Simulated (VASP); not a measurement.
Input of a VASP 6.6.1 run:

The input INCAR:

```
SYSTEM = MgS
ALGO = Normal
EDIFF = 1E-6
ENCUT = 600
GGA = PS
GGA_COMPAT = .FALSE.
ISIF = 2
ISMEAR = 0
LASPH = .TRUE.
LCHARG = .FALSE.
LREAL = .FALSE.
LWAVE = .FALSE.
NBANDS = 11
NELM = 120
PREC = Accurate
SIGMA = 0.01
```

File KPOINTS:

```
k-points
0
G
  6 6 6
  0 0 0
```

The input POSCAR:

```
MgS
1.0
    0.0000000000      2.8331200468      2.8331200468
    2.8331200468      0.0000000000      2.8331200468
    2.8331200468      2.8331200468      0.0000000000
S Mg
1 1
Direct
    0.2500000000      0.2500000000      0.2500000000
    0.0000000000      0.0000000000      0.0000000000
```

Potentials or basis: VASP PAW PBE potentials, release 64 (S, Mg).

Run with:

```sh
$ cat potpaw_PBE.64/S/POTCAR potpaw_PBE.64/Mg/POTCAR > POTCAR
$ mpirun -np 1 vasp_std > vasp.out
```

**Question.** What does it give for the band gap on the k mesh?

**Answer.** 3.28 eV.

**Question.** Predict the pressure.

**Answer.** -0.5 GPa.

Caveat: the PAW data sets were made with another functional, which shifts forces and pressure a little. A k mesh can miss the band edges.

The PBEsol single point behind this (2 atoms in its input) took 8.9 s on one MPI rank of Intel Xeon (Emerald Rapids). The host was shared with other jobs, which can slow a run.
